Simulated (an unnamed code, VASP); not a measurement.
**ZrTi3Ge8 in VASP and in the unnamed code**

```xyz
12
Lattice="2.5513 -4.4602 0.0000 2.5513 4.4602 0.0000 0.0000 0.0000 8.8551" Properties=species:S:1:pos:R:3 pbc="T T T"
Zr    0.0000    0.0000    0.0000
Ti    2.5513    0.0000    4.4276
Ti    1.2757    2.2301    2.2264
Ti    1.2757   -2.2301    6.6287
Ge    0.0000    0.0000    5.8740
Ge    2.5513    0.0000    1.5210
Ge    0.0000    0.0000    2.9811
Ge    2.5513    0.0000    7.3341
Ge    1.2757    2.2301    5.1395
Ge    1.2757   -2.2301    0.7856
Ge    1.2757    2.2301    8.0696
Ge    1.2757   -2.2301    3.7156
```

Alike in both runs: functional PBE; k mesh 4 × 4 × 2; occupations gaussian, width 0.1 eV; no spin polarisation.

The unnamed code relaxed the structure, and its values are those at the end. VASP's run is a single point on that final structure, the one shown.

|  | VASP | unnamed code |
| --- | --- | --- |
| version | VASP 6.6.1 | unnamed code |
| potentials or method | VASP PAW PBE potentials, release 64 (Zr_sv, Ti_sv, Ge_d) | scalar-relativistic, plane waves, PAW |
| plane-wave cutoff (eV) | 500 | 420 |
| valence electrons in the cell | 160 | 160 |

```csv
,VASP,unnamed code,unnamed code less VASP
gap on the k mesh at the Fermi level (eV),none,none,-
pressure (GPa),-0.1,0.0,+0.07
rms of the force components (eV/Å),0.008,0.007,-0.0006
```

A gap of «none» marks a metal or a gap that the smearing closes.

Run times:

- unnamed code: 30 s of wall time on 4 threads of an Intel Xeon Platinum 8375C (Ice Lake), started by `dft run input.yaml --threads 4 --pin off --max-ram 8192MiB --backend cpu --events-out ev --progress --plain --runs-dir out`.

Each time is that of a single run on a host shared with other jobs, which can slow it. The unnamed code's time covers its whole relaxation, of 5 steps. The unnamed code was a development build.
